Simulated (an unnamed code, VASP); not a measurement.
# One calculation of ScB2Sb3, two programs

```xyz
6
Lattice="3.3726 -4.9838 0.0000 3.3726 4.9838 0.0000 0.0000 0.0000 3.4703" Properties=species:S:1:pos:R:3 pbc="T T T"
Sc    3.3726    0.0000    0.0000
B     3.3726    2.4576    0.0000
B     3.3726   -2.4576    0.0000
Sb    0.0000    0.0000    0.0000
Sb    1.6863   -2.4919    1.7351
Sb    1.6863    2.4919    1.7351
```

Change from the starting cell: species swapped into the NaH2Pd3 type (Cmmm, No. 65).

Alike in both runs: functional PBE; k mesh 8 × 8 × 12; occupations gaussian, width 0.1 eV; no spin polarisation.

The unnamed code relaxed the structure, and its values are those at the end. VASP's run is a single point on that final structure, the one shown.

|  | VASP | unnamed code |
| --- | --- | --- |
| version | VASP 6.6.1 | unnamed code |
| potentials or method | VASP PAW PBE potentials, release 64 (Sc_sv, B, Sb) | scalar-relativistic, plane waves, PAW |
| plane-wave cutoff (eV) | 520 | 420 |
| valence electrons in the cell | 32 | 62 |

|  | VASP | unnamed code | unnamed code less VASP |
| --- | --- | --- | --- |
| gap on the k mesh at the Fermi level (eV) | none | none | - |
| pressure (GPa) | 0.1 | 0.0 | -0.09 |

A gap of «none» marks a metal or a gap that the smearing closes. VASP's potentials hold 32 valence electrons a cell and the unnamed code's 62, so a difference there can come from the potentials and not from the codes.

Spin-orbit coupling is off throughout.

Run times:

|  | unnamed code | VASP |
| --- | --- | --- |
| wall time | 284 s | not given |
| run on | 1 thread | 1 core |
| processor | Intel Xeon at 2.7 GHz | virtual AMD Turin |
| launch command | `dft run input.yaml --threads 1 --pin off --max-ram 2560MiB --backend cpu --events-out ev --progress --plain --runs-dir out` | `mpirun -np 1 vasp_std > vasp.out` |

Each time is that of a single run on a host shared with other jobs, which can slow it. The unnamed code's time covers its whole relaxation, of 8 steps. The unnamed code was a development build. These times show the scale of the cost.
